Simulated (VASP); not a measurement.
# GaAs (F-43m) in VASP: further runs

Runs on GaAs. Level: PBE. Tasks: vibrations by perturbation theory, elastic constants.

Everything below comes from runs of VASP 6.6.1. Logs are shortened: lines on timing, memory, paths and dates and some standing lists are left out, and cuts for length are marked.

## (1) The cell of the first run

The structure is cubic, space group F-43m (No. 216). The conventional cell has a = 5.169 Å, b = 5.169 Å, c = 5.169 Å, α = 90.00°, β = 90.00°, γ = 90.00°. Ga (site symmetry -43m) has 4 As at 2.24 Å within 3.0 Å. Within 3.0 Å of As (site symmetry -43m) lie 4 Ga at 2.24 Å.

## (2) Vibrations by perturbation theory, PBE

Contents of INCAR:

```
PREC = Accurate
ENCUT = 520
EDIFF = 1E-8
ISMEAR = 0
SIGMA = 0.01
LREAL = False
LASPH = True
NELM = 80
ALGO = Normal
ISIF = 2
LWAVE = False
LCHARG = False
GGA = PE
NBANDS = 16
IBRION = 8
NSW = 1
LEPSILON = True
```

Contents of KPOINTS:

```
regular mesh
0
Gamma
  12 12 12
```

Contents of POSCAR:

```
GaAs
1.0
    0.0000000000      2.5843782859      2.5843782859
    2.5843782859      0.0000000000      2.5843782859
    2.5843782859      2.5843782859      0.0000000000
Ga As
1 1
Direct
    0.0000000000      0.0000000000      0.0000000000
    0.7500000000      0.7500000000      0.7500000000
```

Potentials or basis: VASP PAW PBE potentials, release 64 (Ga_d, As).

On the command line:

```sh
$ cat potpaw_PBE.64/Ga_d/POTCAR potpaw_PBE.64/As/POTCAR > POTCAR
$ mpirun -np 1 vasp_std > vasp.out
```

OUTCAR:

```text
PREC = Accurate
   ENCUT = 520
   EDIFF = 1E-8
   ISMEAR = 0
   LREAL = False
   LASPH = True
   NELM = 80
   ISIF = 2
   GGA = PE
   IBRION = 8
   NSW = 1
   LEPSILON = True

 ion  position               nearest neighbor table
   1  0.000  0.000  0.000-   2 2.24   2 2.24   2 2.24   2 2.24
   2  0.750  0.750  0.750-   1 2.24   1 2.24   1 2.24   1 2.24

  LATTYP: Found a face centered cubic cell.
 ALAT       =     5.1687565718

  Lattice vectors:

 A1 = (   0.0000000000,   2.5843782859,   2.5843782859)
 A2 = (   2.5843782859,   0.0000000000,   2.5843782859)
 A3 = (   2.5843782859,   2.5843782859,   0.0000000000)

Analysis of symmetry for initial positions (statically):
=====================================================================
 Subroutine PRICEL returns:
 Original cell was already a primitive cell.

 Routine SETGRP: Setting up the symmetry group for a
 face centered cubic supercell.

 Subroutine GETGRP returns: Found 24 space group operations
 (whereof 24 operations were pure point group operations)
 out of a pool of 48 trial point group operations.

The static configuration has the point symmetry T_d .

Analysis of symmetry for dynamics (positions and initial velocities):
=====================================================================
 Subroutine PRICEL returns:
 Original cell was already a primitive cell.

 Routine SETGRP: Setting up the symmetry group for a
 face centered cubic supercell.

 Subroutine GETGRP returns: Found 24 space group operations
 (whereof 24 operations were pure point group operations)
 out of a pool of 48 trial point group operations.

The dynamic configuration has the point symmetry T_d .

 Subroutine INISYM returns: Found 24 space group operations
 (whereof 24 operations are pure point group operations),
 and found     1 'primitive' translations

----------------------------------------------------------------------------------------

                                     Primitive cell

  volume of cell :      34.5222

  direct lattice vectors                    reciprocal lattice vectors
     0.000000000  2.584378286  2.584378286    -0.193470129  0.193470129  0.193470129
     2.584378286  0.000000000  2.584378286     0.193470129 -0.193470129  0.193470129
     2.584378286  2.584378286  0.000000000     0.193470129  0.193470129 -0.193470129

  length of vectors
     3.654862822  3.654862822  3.654862822     0.335100093  0.335100093  0.335100093

  position of ions in fractional coordinates (direct lattice)
     0.000000000  0.000000000  0.000000000
     0.750000000  0.750000000  0.750000000

  ion indices of the primitive-cell ions
   primitive index   ion index
                 1           1
                 2           2

----------------------------------------------------------------------------------------

 KPOINTS: regular mesh

Automatic generation of k-mesh.
 Grid dimensions read from file:
 generate k-points for:   12   12   12

 Generating k-lattice:

  Cartesian coordinates                     Fractional coordinates (reciprocal lattice)
    -0.016122511  0.016122511  0.016122511     0.083333333  0.000000000  0.000000000
     0.016122511 -0.016122511  0.016122511     0.000000000  0.083333333  0.000000000
[... 604 lines left out ...]
  ---------------------------------------------------
  free energy    TOTEN  =        -0.99191856 eV

  energy without entropy =       -0.99191856

------------------------ aborting loop because EDIFF is reached ----------------------------------------

--------------------------------------- Ionic step        2  -------------------------------------------

------------------------ aborting loop because EDIFF is reached ----------------------------------------

--------------------------------------- Ionic step        3  -------------------------------------------

------------------------ aborting loop because EDIFF is reached ----------------------------------------

 PIEZOELECTRIC TENSOR FIELD DIRECTION 3  (e Angst)
 -----------------------------------------------------------------------------
    -0.00088  1.36054  0.00000           (  0.00000  0.03055  0.00000)
     1.36054 -0.00088  0.00000           (  0.03055  0.00000  0.00000)
     0.00000  0.00000 -0.00079           (  0.00000  0.00000  0.00000)

 PIEZOELECTRIC TENSOR FIELD DIRECTION 3  (C/m^2)
 -----------------------------------------------------------------------------
    -0.00041  0.63143  0.00000
     0.63143 -0.00041  0.00000
     0.00000  0.00000 -0.00037

--------------------------------------- Ionic step        4  -------------------------------------------

------------------------ aborting loop because EDIFF is reached ----------------------------------------

[... ionic steps 5 to 6 ...]

--------------------------------------- Ionic step        7  -------------------------------------------

 Free energy of the ion-electron system (eV)
  ---------------------------------------------------
  ---------------------------------------------------
  free energy    TOTEN  =        -0.04393785 eV

  energy without entropy =       -0.04393785

------------------------ aborting loop because EDIFF is reached ----------------------------------------

 INTERNAL STRAIN TENSOR  FOR ION    2  DIRECTION 1   (eV/Angst):
 -----------------------------------------------------------------------------
    -0.00729  0.00000  0.00000
     0.00000  0.00286 21.77463
     0.00000 21.77463  0.00286

 MACROSCOPIC STATIC DIELECTRIC TENSOR (including local field effects in DFT)
 ------------------------------------------------------
          10.697042     0.000000     0.000000
           0.000000    10.697042     0.000000
          -0.000000     0.000000    10.697042
 ------------------------------------------------------

 PIEZOELECTRIC TENSOR (including local field effects)  for field in x, y, z        (e  Angst)
          XX          YY          ZZ          XY          YZ          ZX
  --------------------------------------------------------------------------------
  x     0.00000     0.00000    -0.00000     0.00000     1.36589     0.00000
  y    -0.00000     0.00000     0.00000    -0.00000     0.00000     1.36589
  z     0.00000     0.00000     0.00000     1.36589    -0.00000     0.00000

 PIEZOELECTRIC TENSOR (including local field effects)  for field in x, y, z        (C/m^2)
          XX          YY          ZZ          XY          YZ          ZX
  --------------------------------------------------------------------------------
  x     0.00000     0.00000    -0.00000     0.00000     0.63391     0.00000
  y    -0.00000     0.00000     0.00000    -0.00000     0.00000     0.63391
  z     0.00000     0.00000     0.00000     0.63391    -0.00000     0.00000

 BORN EFFECTIVE CHARGES (including local field effects) (in |e|, cummulative output)
 ---------------------------------------------------------------------------------
 ion    1
    1     1.65375     0.00000     0.00000
    2     0.00000     1.65375     0.00000
    3     0.00000     0.00000     1.65375
 ion    2
    1    -1.65375     0.00000     0.00000
    2     0.00000    -1.65375     0.00000
    3     0.00000     0.00000    -1.65375

 INTERNAL STRAIN TENSOR FOR ION    2 for displacements in x,y,z  (eV/Angst):
          X           Y           Z          XY          YZ          ZX
  --------------------------------------------------------------------------------
  x     0.00000     0.00000     0.00000     0.00000    21.77463     0.00000
  y    -0.00000     0.00000    -0.00000     0.00000     0.00000    21.77463
  z     0.00000     0.00000     0.00000    21.77463     0.00000     0.00000

 SECOND DERIVATIVES (NOT SYMMETRIZED)
 ------------------------------------
               1X          1Y          1Z          2X          2Y          2Z
  1X   -17.847220    0.000000    0.000000   17.847220    0.000000    0.000000
  1Y     0.000000  -17.847220    0.000000    0.000000   17.847220    0.000000
  1Z     0.000000    0.000000  -17.847220    0.000000    0.000000   17.847220
  2X    17.828649    0.000000    0.000000  -17.828649    0.000000    0.000000
  2Y     0.000000   17.828649    0.000000    0.000000  -17.828649    0.000000
  2Z     0.000000    0.000000   17.828649    0.000000    0.000000  -17.828649

 Eigenvectors and eigenvalues of the dynamical matrix
 ----------------------------------------------------

   1 f  =   10.987176 THz    69.034463 2PiTHz  366.492743 cm-1    45.439289 meV
             X         Y         Z           dx          dy          dz
      0.000000  0.000000  0.000000     0.000000    0.719883    0.000000
      3.876567  3.876567  3.876567     0.000000   -0.694095    0.000000
[... 21 lines left out ...]
   6 f/i=    0.002858 THz     0.017956 2PiTHz    0.095323 cm-1     0.011819 meV
             X         Y         Z           dx          dy          dz
      0.000000  0.000000  0.000000     0.000000    0.000000   -0.694095
      3.876567  3.876567  3.876567     0.000000    0.000000   -0.719883

--------------------------------------------------------------------------------------------------------

 MACROSCOPIC STATIC DIELECTRIC TENSOR IONIC CONTRIBUTION
 ------------------------------------------------------
           0.803643     0.000000     0.000000
           0.000000     0.803643     0.000000
           0.000000     0.000000     0.803643
 ------------------------------------------------------

 ELASTIC MODULI CONTR FROM IONIC RELAXATION (kBar)
 Direction    XX          YY          ZZ          XY          YZ          ZX
 --------------------------------------------------------------------------------
 XX          -0.0000      0.0000      0.0000     -0.0000      0.0000      0.0000
 YY           0.0000     -0.0000      0.0000     -0.0000     -0.0000     -0.0000
 ZZ           0.0000      0.0000     -0.0000      0.0000     -0.0000      0.0000
 XY          -0.0000     -0.0000      0.0000  -1228.3608      0.0000      0.0000
 YZ           0.0000     -0.0000     -0.0000      0.0000  -1228.3608      0.0000
 ZX           0.0000     -0.0000      0.0000      0.0000      0.0000  -1228.3608
 --------------------------------------------------------------------------------

 PIEZOELECTRIC TENSOR IONIC CONTR  for field in x, y, z        (C/m^2)
          XX          YY          ZZ          XY          YZ          ZX
  --------------------------------------------------------------------------------
  x     0.00000    -0.00000    -0.00000     0.00000    -0.93490     0.00000
  y     0.00000    -0.00000     0.00000     0.00000     0.00000    -0.93490
  z    -0.00000    -0.00000     0.00000    -0.93490     0.00000     0.00000
```

Run time: 32 min. Hardware: 1 thread of Intel Xeon Platinum 8259CL at 2.50GHz (Skylake/Cascade Lake), shared host; peak memory 0.47 GiB.

What came out:

* Electronic dielectric tensor (diagonal): 10.70
* Born charges (mean of the diagonal): Ga +1.65; As -1.65 e
* Highest phonon frequency at Γ, LO-TO splitting left out: 366 cm⁻¹

Phonon frequencies in cm⁻¹ (negative: imaginary):
| q point | frequencies |
| --- | --- |
| (0.000, 0.000, 0.000) | 0 0 0 366 366 366 |

Electronic dielectric tensor:
```
10.70  0.00  0.00
 0.00 10.70  0.00
 0.00  0.00 10.70
```

Born effective charge tensors (e):
atom 1, Ga
```
1.65 0.00 0.00
0.00 1.65 0.00
0.00 0.00 1.65
```
atom 2, As
```
-1.65  0.00  0.00
 0.00 -1.65  0.00
 0.00  0.00 -1.65
```

Caveat: the cell stands under pressure or tension, which shifts response properties.

## (3) Elastic constants, PBE

This run uses another cell than the first one, of 21.39 Å³/atom.

Contents of INCAR:

```
SYSTEM = GaAs
PREC = Accurate
ENCUT = 600
EDIFF = 1E-8
ISMEAR = 0
SIGMA = 0.01
LREAL = .FALSE.
LASPH = .TRUE.
NELM = 100
ALGO = Normal
ISIF = 3
LWAVE = .FALSE.
LCHARG = .FALSE.
GGA = PE
IBRION = 6
NFREE = 2
POTIM = 0.015
NSW = 1
```

Contents of KPOINTS:

```
Automatic mesh
0
G
  12 12 12
  0 0 0
```

Contents of POSCAR:

```
GaAs
1.0
    0.0000000000      2.7756978448      2.7756978448
    2.7756978448      0.0000000000      2.7756978448
    2.7756978448      2.7756978448      0.0000000000
Ga As
1 1
Direct
    0.0000000000      0.0000000000      0.0000000000
    0.7500000000      0.7500000000      0.7500000000
```

Potentials or basis: VASP PAW PBE potentials, release 64 (Ga_d, As).

On the command line:

```sh
$ cat potpaw_PBE.64/Ga_d/POTCAR potpaw_PBE.64/As/POTCAR > POTCAR
$ mpirun -np 1 vasp_std > vasp.out
```

Run time: 17 min. Hardware: 1 thread of Intel Xeon Platinum 8488C (Sapphire Rapids), shared host; peak memory 0.67 GiB.

Results (log left out):

| Property | Result |
| --- | --- |
| Elastic constants C11, C12, C44 | 136, 77, 58 GPa |
| Voigt bulk modulus | 97 GPa |
| Highest phonon frequency at Γ, LO-TO splitting left out | 286 cm⁻¹ |

Phonon frequencies in cm⁻¹ (negative: imaginary):
| q point | frequencies |
| --- | --- |
| (0.000, 0.000, 0.000) | 0 0 0 286 286 286 |

Elastic tensor in Voigt notation (GPa, in the Cartesian axes of the cell as first typed):
```
136  77  77   0   0   0
 77 136  77   0   0   0
 77  77 136   0   0   0
  0   0   0  58   0   0
  0   0   0   0  58   0
  0   0   0   0   0  58
```

Clamped-ion elastic tensor (GPa):
```
136  77  77   0   0   0
 77 136  77   0   0   0
 77  77 136   0   0   0
  0   0   0  94   0   0
  0   0   0   0  94   0
  0   0   0   0   0  94
```

Pressure term: the cell is under a pressure of 8.2 GPa, the mean of the first three numbers on the first "in kB" line of OUTCAR. With IBRION = 6, VASP's tables follow a convention in which the nine constants of the upper-left block (C11, C12, …, C33) lack the cell's pressure, while stability, moduli and sound speeds follow from the slopes of stress against strain, which include it. So 8.2 GPa was added to those nine, and the others, such as C44, are unchanged. That makes C11 136 GPa in place of 127, and the Voigt bulk modulus 97 GPa in place of 88.

Caveat: the cell is under stress, which shifts elastic constants.
